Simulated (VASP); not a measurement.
# TiO2 (P4_2/mnm) in VASP: notebook

Runs on TiO2. Level: PBE. Tasks: single point.

All numbers are computed with VASP 6.6.1; they aren't measurements. Logs are shortened: lines on timing, memory, paths and dates and some standing lists are left out, and cuts for length are marked.

### 1 The cell of the first run

Symmetry: P4_2/mnm, No. 136, tetragonal system. The conventional cell has a = 4.644 Å, b = 4.644 Å, c = 2.964 Å, α = 90.00°, β = 90.00°, γ = 90.00°. Ti (site symmetry mmm) has 6 O at 1.96 to 2.00 Å within 2.6 Å. Within 2.6 Å of O (site symmetry m2m) lie 3 Ti at 1.96 to 2.00 Å and 1 O at 2.56 Å.

### 2 Single point, PBE

INCAR

```
  PREC = Accurate
  ENCUT = 600
  EDIFF = 1E-6
  ISMEAR = 0
  SIGMA = 0.02
  LREAL = False
  LASPH = True
  NELM = 120
  ALGO = Normal
  ISIF = 2
  LWAVE = False
  LCHARG = False
  GGA = PE
  NBANDS = 33
  GGA_COMPAT = False
```

KPOINTS

```
Automatic mesh
0
Gamma
  6 6 10
```

POSCAR

```
TiO2
1.0
    4.6435666772      0.0000000000      0.0000000000
    0.0000000000      4.6435666772      0.0000000000
    0.0000000000      0.0000000000      2.9636457678
Ti O
2 4
Direct
    0.0000000000      0.0000000000      0.0000000000
    0.5000000000      0.5000000000      0.5000000000
    0.3051199244      0.3051199244      0.0000000000
    0.6948800756      0.6948800756      0.0000000000
    0.1948800756      0.8051199244      0.5000000000
    0.8051199244      0.1948800756      0.5000000000
```

Potentials or basis: VASP PAW PBE potentials, release 64 (Ti_sv, O).

Command:

```console
$ cat potpaw_PBE.64/Ti_sv/POTCAR potpaw_PBE.64/O/POTCAR > POTCAR
$ mpirun -np 1 vasp_std > vasp.out
```

OUTCAR:

```text
PREC = Accurate
   ENCUT = 600
   EDIFF = 1E-6
   ISMEAR = 0
   LREAL = False
   LASPH = True
   NELM = 120
   ISIF = 2
   GGA = PE

 ion  position               nearest neighbor table
   1  0.000  0.000  0.000-   5 1.96   6 1.96   5 1.96   6 1.96   3 2.00   4 2.00
   2  0.500  0.500  0.500-   3 1.96   4 1.96   3 1.96   4 1.96   5 2.00   6 2.00
   3  0.305  0.305  0.000-   2 1.96   2 1.96   1 2.00
   4  0.695  0.695  0.000-   2 1.96   2 1.96   1 2.00
   5  0.195  0.805  0.500-   1 1.96   1 1.96   2 2.00
   6  0.805  0.195  0.500-   1 1.96   1 1.96   2 2.00

  LATTYP: Found a simple tetragonal cell.
 ALAT       =     4.6435666772
 C/A-ratio  =     0.6382261683

  Lattice vectors:

 A1 = (   4.6435666772,   0.0000000000,   0.0000000000)
 A2 = (   0.0000000000,   4.6435666772,   0.0000000000)
 A3 = (   0.0000000000,   0.0000000000,   2.9636457678)

Analysis of symmetry for initial positions (statically):
=====================================================================
 Subroutine PRICEL returns:
 Original cell was already a primitive cell.

 Routine SETGRP: Setting up the symmetry group for a
 simple tetragonal supercell.

 Subroutine GETGRP returns: Found 16 space group operations
 (whereof  8 operations were pure point group operations)
 out of a pool of 16 trial point group operations.

The static configuration has the point symmetry D_2h.
 The point group associated with its full space group is D_4h.

Analysis of symmetry for dynamics (positions and initial velocities):
=====================================================================
 Subroutine PRICEL returns:
 Original cell was already a primitive cell.

 Routine SETGRP: Setting up the symmetry group for a
 simple tetragonal supercell.

 Subroutine GETGRP returns: Found 16 space group operations
 (whereof  8 operations were pure point group operations)
 out of a pool of 16 trial point group operations.

The dynamic configuration has the point symmetry D_2h.
 The point group associated with its full space group is D_4h.

 Subroutine INISYM returns: Found 16 space group operations
 (whereof  8 operations are pure point group operations),
 and found     1 'primitive' translations

----------------------------------------------------------------------------------------

                                     Primitive cell

  volume of cell :      63.9042

  direct lattice vectors                    reciprocal lattice vectors
     4.643566677  0.000000000  0.000000000     0.215351705  0.000000000  0.000000000
     0.000000000  4.643566677  0.000000000     0.000000000  0.215351705  0.000000000
     0.000000000  0.000000000  2.963645768     0.000000000  0.000000000  0.337422242

  length of vectors
     4.643566677  4.643566677  2.963645768     0.215351705  0.215351705  0.337422242

  position of ions in fractional coordinates (direct lattice)
     0.000000000  0.000000000  0.000000000
     0.500000000  0.500000000  0.500000000
     0.305119924  0.305119924  0.000000000
     0.694880076  0.694880076  0.000000000
     0.194880076  0.805119924  0.500000000
     0.805119924  0.194880076  0.500000000

  ion indices of the primitive-cell ions
   primitive index   ion index
                 1           1
                 2           2
                 3           3
                 4           4
                 5           5
                 6           6

----------------------------------------------------------------------------------------

 KPOINTS: Automatic mesh

Automatic generation of k-mesh.
 Grid dimensions read from file:
 generate k-points for:    6    6   10

 Generating k-lattice:

  Cartesian coordinates                     Fractional coordinates (reciprocal lattice)
     0.035891951  0.000000000  0.000000000     0.166666667  0.000000000  0.000000000
     0.000000000  0.035891951  0.000000000     0.000000000  0.166666667  0.000000000
     0.000000000  0.000000000  0.033742224     0.000000000  0.000000000  0.100000000

  Length of vectors
     0.035891951  0.035891951  0.033742224

  Shift w.r.t. Gamma in fractional coordinates (k-lattice)
     0.000000000  0.000000000  0.000000000

 Subroutine IBZKPT returns following result:
 ===========================================

 Found     60 irreducible k-points:

 Following reciprocal coordinates:
            Coordinates               Weight
  0.000000  0.000000  0.000000      1.000000
  0.166667  0.000000  0.000000      4.000000
  0.333333  0.000000  0.000000      4.000000
  0.500000  0.000000  0.000000      2.000000
  0.166667  0.166667  0.000000      4.000000
  0.333333  0.166667  0.000000      8.000000
[... 16 lines left out ...]
  0.333333  0.000000  0.200000      8.000000
  0.500000  0.000000  0.200000      4.000000
 [... further k-points ...]
   k-points           NKPTS =     60   k-points in BZ     NKDIM =     60   number of bands    NBANDS=     33
   number of dos      NEDOS =    301   number of ions     NIONS =      6
   total plane-waves  NPLWV =  38400
   dimension x,y,z NGX =    40 NGY =   40 NGZ =   24
   dimension x,y,z NGXF=    80 NGYF=   80 NGZF=   48
   ions per type =               2   4
   NGX,Y,Z   is equivalent  to a cutoff of  14.32, 14.32, 13.46 a.u.
   NGXF,Y,Z  is equivalent  to a cutoff of  28.64, 28.64, 26.93 a.u.
 SYSTEM =  unknown system
   PREC   = accura    normal or accurate (medium, high low for compatibility)
   ISTART =      0    job   : 0-new  1-cont  2-samecut
   ICHARG =      2    charge: 1-file 2-atom 10-const
   ISPIN  =      1    spin polarized calculation?
   LNONCOLLINEAR =      F non collinear calculations
   LSORBIT =      F    spin-orbit coupling
   LASPH  =      T    aspherical Exc in radial PAW
   ENCUT  =  600.0 eV  44.10 Ry    6.64 a.u.   9.27  9.27  5.92*2*pi/ulx,y,z
   NELM   =    120;   NELMIN=  2; NELMDL= -5     # of ELM steps
   EDIFF  = 0.1E-05   stopping-criterion for ELM
   LREAL  =      F    real-space projection
   EDIFFG = 0.1E-04   stopping-criterion for IOM
   NSW    =      0    number of steps for IOM
   IBRION =     -1    ionic relax: 0-MD 1-quasi-New 2-CG
   NFREE  =      0    steps in history (QN), initial steepest desc. (CG)
   ISIF   =      2    stress and relaxation
   ISYM   =      2    0-nonsym 1-usesym 2-fastsym
   POTIM  = 0.5000    time-step for ionic-motion
   TEBEG  =    0.0;   TEEND  =   0.0 temperature during run
   PSTRESS=    0.0 pullay stress
   NELECT =      48.0000    total number of electrons
   NUPDOWN=      -1.0000    fix difference up-down
   EMIN   =  10.00;   EMAX   =-10.00  energy-range for DOS
   EFERMI =   0.00;   METHOD = LEGACY
   ISMEAR =     0;   SIGMA  =   0.02  broadening in eV -4-tet -1-fermi 0-gaus
   EFERMI_NEDOS =   21; number of points for ismear=-14 and -15
   IALGO  =     38    algorithm
   IMIX   =      4    mixing-type and parameters
     AMIX     =   0.40;   BMIX     =  1.00
     AMIX_MAG =   1.60;   BMIX_MAG =  1.00
  volume/ion in A,a.u.               =      10.65        71.87
  Fermi-wavevector in a.u.,A,eV,Ry     =   1.488145  2.812187 30.131144  2.214577
  Thomas-Fermi vector in A             =   2.601217
   LORBIT       =      0    0 simple, 1 ext, 2 COOP (PROOUT), +10 PAW based schemes
   GGA     = PE    functional components
   LHFCALC =     F    Hartree Fock is set to
   AEXX    =    0.0000 exact exchange contribution
   IVDW    =     0    specifies the selected vdW correction
   LEPSILON=     F    determine dielectric tensor
   LRPA    =     F    only Hartree local field effects (RPA)
 non-spin polarized calculation
 Gauss-broadening in eV      SIGMA  =   0.02
  energy-cutoff  :      600.00
  volume of cell :       63.90
 maximum number of plane-waves:      2158
 NGX is ok and might be reduce to    40
   NGX = 19   NGY = 19   NGZ = 11

 number of electron      47.9999980 magnetization

 Free energy of the ion-electron system (eV)
  ---------------------------------------------------
  ext. energy  EPLUGINS =         0.00000000
  ---------------------------------------------------
  free energy    TOTEN  =       -53.68460207 eV

  energy without entropy =      -53.68460207  energy(sigma->0) =      -53.68460207

 E-fermi :   4.6945     XC(G=0): -11.2843

 val. band max:        4.5744086698   @ k =   0.0000   0.0000   0.0000
 cond. band min:       6.4097484399   @ k =   0.0000   0.0000   0.0000
 fundamental gap:      1.8353397701
 Fermi energy:         4.6945374816

 k-point     1 :       0.0000    0.0000    0.0000
  band No.  band energies     occupation
      1     -52.3844      2.00000
      2     -52.3697      2.00000
      3     -28.6715      2.00000
      4     -28.6715      2.00000
      5     -28.5217      2.00000
      6     -28.5217      2.00000
[... 25 lines left out ...]
     32      11.0451      0.00000
     33      11.0451      0.00000

 k-point     2 :       0.1667    0.0000    0.0000
  band No.  band energies     occupation
      1     -52.3835      2.00000
      2     -52.3706      2.00000
      3     -28.6637      2.00000
      4     -28.6631      2.00000
      5     -28.5310      2.00000
      6     -28.5303      2.00000
[... 25 lines left out ...]
     32      10.9593      0.00000
     33      10.9770      0.00000

 k-point     3 :       0.3333    0.0000    0.0000
  band No.  band energies     occupation
      1     -52.3807      2.00000
      2     -52.3733      2.00000
      3     -28.6434      2.00000
      4     -28.6417      2.00000
      5     -28.5541      2.00000
      6     -28.5523      2.00000
[... 25 lines left out ...]
     32      10.7881      0.00000
     33      10.8219      0.00000

 k-point     4 :       0.5000    0.0000    0.0000
  band No.  band energies     occupation
      1     -52.3770      2.00000
      2     -52.3770      2.00000
      3     -28.6265      2.00000
      4     -28.6265      2.00000
      5     -28.5701      2.00000
      6     -28.5701      2.00000
[... 673 lines left out ...]
     32      10.3476      0.00000
     33      10.5621      0.00000

 k-point    23 :       0.3333    0.0000    0.2000
  band No.  band energies     occupation
      1     -52.3667      2.00000
      2     -52.3607      2.00000
      3     -28.6419      2.00000
      4     -28.6235      2.00000
      5     -28.6052      2.00000
      6     -28.5925      2.00000
[... 25 lines left out ...]
     32       9.9582      0.00000
     33      10.5628      0.00000

 k-point    24 :       0.5000    0.0000    0.2000
  band No.  band energies     occupation
      1     -52.3637      2.00000
      2     -52.3637      2.00000
      3     -28.6345      2.00000
      4     -28.6345      2.00000
      5     -28.5887      2.00000
      6     -28.5887      2.00000
[... 25 lines left out ...]
     32       9.7598      0.00000
     33      10.9123      0.00000

 [... further k-points ...]
[... 5 lines left out ...]
  --------------------------------------------------------------------------------------
  -------------------------------------------------------------------------------------
  Total        0.1275876      0.1275876      0.2599557      0.0000000      0.0000000      0.0000000
  in kB        3.1988173      3.1988173      6.5174884      0.0000000      0.0000000      0.0000000
  external PRESSURE =       4.3050410 kB  Pullay stress =       0.0000000 kB

 VOLUME and BASIS-vectors are now :
 -----------------------------------------------------------------------------
  energy-cutoff  :      600.00
  volume of cell :       63.90
      direct lattice vectors                 reciprocal lattice vectors
     4.643566677  0.000000000  0.000000000     0.215351705  0.000000000  0.000000000
     0.000000000  4.643566677  0.000000000     0.000000000  0.215351705  0.000000000
     0.000000000  0.000000000  2.963645768     0.000000000  0.000000000  0.337422242

 POSITION                                       TOTAL-FORCE (eV/Angst)
 -----------------------------------------------------------------------------------
      0.00000      0.00000      0.00000         0.000000      0.000000      0.000000
      2.32178      2.32178      1.48182         0.000000      0.000000      0.000000
      1.41684      1.41684      0.00000        -0.018064     -0.018064      0.000000
      3.22672      3.22672      0.00000         0.018064      0.018064      0.000000
      0.90494      3.73863      1.48182         0.018064     -0.018064      0.000000
      3.73863      0.90494      1.48182        -0.018064      0.018064      0.000000
 -----------------------------------------------------------------------------------
    total drift:                               -0.000000      0.000000     -0.000000

  FREE ENERGIE OF THE ION-ELECTRON SYSTEM (eV)
  ---------------------------------------------------
  free  energy   TOTEN  =       -53.6846020682 eV

  energy  without entropy=      -53.6846020682  energy(sigma->0) =      -53.68460207
```

Run time: 4.4 min. Hardware: 1 thread of Intel Xeon 8481C, shared host; peak memory 0.26 GiB.

What came out:

| Property | Result |
| --- | --- |
| Free energy | -53.6846 eV |
| Pressure | 0.4 GPa |
| Largest force | 0.026 eV/Å |
| Band gap on the k mesh | 1.84 eV |

Forces on the atoms (eV/Å):
```
Ti   0.000  0.000  0.000
Ti   0.000  0.000  0.000
O   -0.018 -0.018  0.000
O    0.018  0.018  0.000
O    0.018 -0.018  0.000
O   -0.018  0.018  0.000
```

A k mesh can miss the band edges.

(Part 1 of 2 ends here.)
